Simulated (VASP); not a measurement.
# GaCo (Pm-3m) in VASP: a series of runs, part 2 of 2

VASP 6.6.1.

### Step 3. Single point, r2SCAN+U, collinear spin, ferromagnetic start

This run uses another cell than the first one, of 11.92 Å³/atom.

File POSCAR:

```
GaCo
1.0
    2.8780000000      0.0000000000      0.0000000000
    0.0000000000      2.8780000000      0.0000000000
    0.0000000000      0.0000000000      2.8780000000
Ga Co
1 1
Direct
    0.5000000000      0.5000000000      0.5000000000
    0.0000000000      0.0000000000      0.0000000000
```

File INCAR.step1:

```
PREC = Accurate ; ENCUT = 520
ISMEAR = -5 ; SIGMA = 0.05
LREAL = False ; LASPH = True
NELM = 150 ; ISPIN = 2
MAGMOM = 0 2 ; LMAXMIX = 4
LDAU = True ; LDAUTYPE = 2
LDAUL = -1 2 ; LDAUU = 0 6.2
LDAUJ = 0 0 ; NBANDS = 22
GGA = PE ; ALGO = Normal
EDIFF = 1E-4 ; LWAVE = True
LCHARG = False
```

File INCAR.step2:

```
PREC = Accurate ; ENCUT = 520
EDIFF = 1E-7 ; ISMEAR = -5
SIGMA = 0.05 ; LREAL = False
LASPH = True ; NELM = 150
ALGO = Normal ; ISIF = 2
LWAVE = False ; LCHARG = False
ISPIN = 2 ; MAGMOM = 0 2
LORBIT = 11 ; LMAXMIX = 4
LDAU = True ; LDAUTYPE = 2
LDAUL = -1 2 ; LDAUU = 0 6.2
LDAUJ = 0 0 ; LDAUPRINT = 1
METAGGA = R2SCAN ; LMIXTAU = True
NBANDS = 22 ; ISTART = 1
```

File KPOINTS:

```
Automatic mesh
0
Gamma
  9 9 9
```

Potentials or basis: VASP PAW PBE potentials, release 64 (Ga_d, Co).

Launch:

```console
> cat potpaw_PBE.64/Ga_d/POTCAR potpaw_PBE.64/Co/POTCAR > POTCAR
> cp INCAR.step1 INCAR
> mpirun -np 1 vasp_std > vasp.out
> cp INCAR.step2 INCAR
> mpirun -np 1 vasp_std > vasp.out
```

OUTCAR:

```text
PREC = Accurate
   ENCUT = 520
   EDIFF = 1E-7
   ISMEAR = -5
   LREAL = False
   LASPH = True
   NELM = 150
   ISIF = 2
   ISPIN = 2
   LORBIT = 11
   METAGGA = R2SCAN
   ISTART = 1

 ion  position               nearest neighbor table
   1  0.500  0.500  0.500-   2 2.49   2 2.49   2 2.49   2 2.49   2 2.49   2 2.49   2 2.49   2 2.49

   2  0.000  0.000  0.000-   1 2.49   1 2.49   1 2.49   1 2.49   1 2.49   1 2.49   1 2.49   1 2.49

  LATTYP: Found a simple cubic cell.
 ALAT       =     2.8780000000

  Lattice vectors:

[... 1455 lines left out ...]
  external PRESSURE =     235.1094111 kB  Pullay stress =       0.0000000 kB

 VOLUME and BASIS-vectors are now :
 -----------------------------------------------------------------------------
  energy-cutoff  :      520.00
  volume of cell :       23.84
      direct lattice vectors                 reciprocal lattice vectors
     2.878000000  0.000000000  0.000000000     0.347463516  0.000000000  0.000000000
     0.000000000  2.878000000  0.000000000     0.000000000  0.347463516  0.000000000
     0.000000000  0.000000000  2.878000000     0.000000000  0.000000000  0.347463516

 POSITION                                       TOTAL-FORCE (eV/Angst)
 -----------------------------------------------------------------------------------
      1.43900      1.43900      1.43900         0.000000      0.000000      0.000000
      0.00000      0.00000      0.00000         0.000000      0.000000      0.000000
 -----------------------------------------------------------------------------------
    total drift:                                0.000000      0.000000     -0.000000

  FREE ENERGIE OF THE ION-ELECTRON SYSTEM (eV)
  ---------------------------------------------------
  free  energy   TOTEN  =       -21.3894211056 eV

  energy  without entropy=      -21.3894211056  energy(sigma->0) =      -21.38942111

 total charge

# of ion       s       p       d       tot
------------------------------------------
    1        0.843   0.952  10.041  11.836
    2        0.427   0.544   7.481   8.452
--------------------------------------------------
tot          1.270   1.496  17.523  20.289

 magnetization (x)

# of ion       s       p       d       tot
------------------------------------------
    1        0.002  -0.028  -0.009  -0.036
    2        0.017   0.021   1.909   1.947
--------------------------------------------------
tot          0.018  -0.007   1.900   1.912
```

OUTCAR.step1:

```text
PREC = Accurate
   ENCUT = 520
   ISMEAR = -5
   LREAL = False
   LASPH = True
[... 1450 lines left out ...]
      1.43900      1.43900      1.43900         0.000000      0.000000      0.000000
      0.00000      0.00000      0.00000         0.000000      0.000000      0.000000
 -----------------------------------------------------------------------------------
    total drift:                                0.000000      0.000000     -0.000000

  FREE ENERGIE OF THE ION-ELECTRON SYSTEM (eV)
  ---------------------------------------------------
  free  energy   TOTEN  =        -6.0128912154 eV

  energy  without entropy=       -6.0128912154  energy(sigma->0) =       -6.01289122
```

OSZICAR.step1:

```text
N       E                     dE             d eps       ncg     rms          rms(c)
DAV:   1     0.122786116463E+03    0.12279E+03   -0.98195E+03  3560   0.179E+03
DAV:   2     0.501873793264E+01   -0.11777E+03   -0.11061E+03  3188   0.318E+02
DAV:   3    -0.533062408775E+01   -0.10349E+02   -0.10225E+02  3506   0.809E+01
DAV:   4    -0.550379101259E+01   -0.17317E+00   -0.17302E+00  3622   0.106E+01
DAV:   5    -0.550959467375E+01   -0.58037E-02   -0.58030E-02  4248   0.172E+00    0.896E+00
DAV:   6    -0.587619469423E+01   -0.36660E+00   -0.63713E+00  3456   0.318E+01    0.740E+00
DAV:   7    -0.535114734581E+01    0.52505E+00   -0.24760E+00  3536   0.215E+01    0.268E+00
DAV:   8    -0.561305169292E+01   -0.26190E+00   -0.83800E-01  4334   0.606E+00    0.249E+00
DAV:   9    -0.574145081413E+01   -0.12840E+00   -0.13493E-01  4154   0.201E+00    0.200E+00
DAV:  10    -0.581168603003E+01   -0.70235E-01   -0.33138E-02  3982   0.122E+00    0.180E+00
DAV:  11    -0.597346678411E+01   -0.16178E+00   -0.37136E-01  3874   0.412E+00    0.987E-01
DAV:  12    -0.600735647252E+01   -0.33890E-01   -0.58593E-02  4006   0.265E+00    0.502E-01
DAV:  13    -0.601130093251E+01   -0.39445E-02   -0.53231E-02  3994   0.137E+00    0.151E-01
DAV:  14    -0.601158405403E+01   -0.28312E-03   -0.15586E-03  3780   0.364E-01    0.100E-01
DAV:  15    -0.601335115210E+01   -0.17671E-02   -0.39577E-03  3740   0.549E-01    0.858E-02
DAV:  16    -0.601309027771E+01    0.26087E-03   -0.38002E-04  2840   0.223E-01    0.228E-02
DAV:  17    -0.601285811944E+01    0.23216E-03   -0.17958E-04  2236   0.953E-02    0.575E-03
DAV:  18    -0.601289121543E+01   -0.33096E-04   -0.18445E-05  1620   0.444E-02
   1 F= -.60128912E+01 E0= -.60128912E+01  d E =0.000000E+00  mag=     1.7150
```

Wall time 97 s (1 thread of AMD EPYC 9R45 (Zen 5), shared host); peak memory 0.15 GiB.

Results:

| Quantity | Value |
| --- | --- |
| Free energy | -21.3894 eV |
| Pressure | 23.5 GPa |
| Net moment | 1.91 μB per cell |
| Site moments | Ga -0.04; Co +1.95 μB |
| Valence electrons inside the program's atomic spheres | Ga 11.84; Co 8.45 |

Levels at points of the mesh, in eV from the Fermi level:
Spin up:
```
           k point  band 8  band 9  band 10  band 11  band 12  band 13  band 14  band 15  band 16  band 17
(0.00, 0.00, 0.00)   -7.86   -5.09    -5.09    -5.09     4.32     4.32     4.32     8.57     8.57    11.91
```
Spin down:
```csv
k point,band 7,band 8,band 9,band 10,band 11,band 12,band 13,band 14
"(0.00, 0.00, 0.00)",-3.87,-3.87,-3.87,0.76,0.76,4.32,4.32,4.32
```

Eigenvalues of the final occupation matrices:
| site | spin | trace | eigenvalues |
| --- | --- | --- | --- |
| site 2 d | 1 | 4.71 | 0.93 0.93 0.93 0.96 0.96 |
| site 2 d | 2 | 2.80 | 0.05 0.05 0.90 0.90 0.90 |

Caveat: the cell stands under pressure; the PAW data sets were made with another functional, which shifts forces and pressure a little; the U is typed as a test and isn't derived for this compound; tetrahedron occupations give inexact forces and stress in metals. The state reached can hang on the start; a lower one may exist.
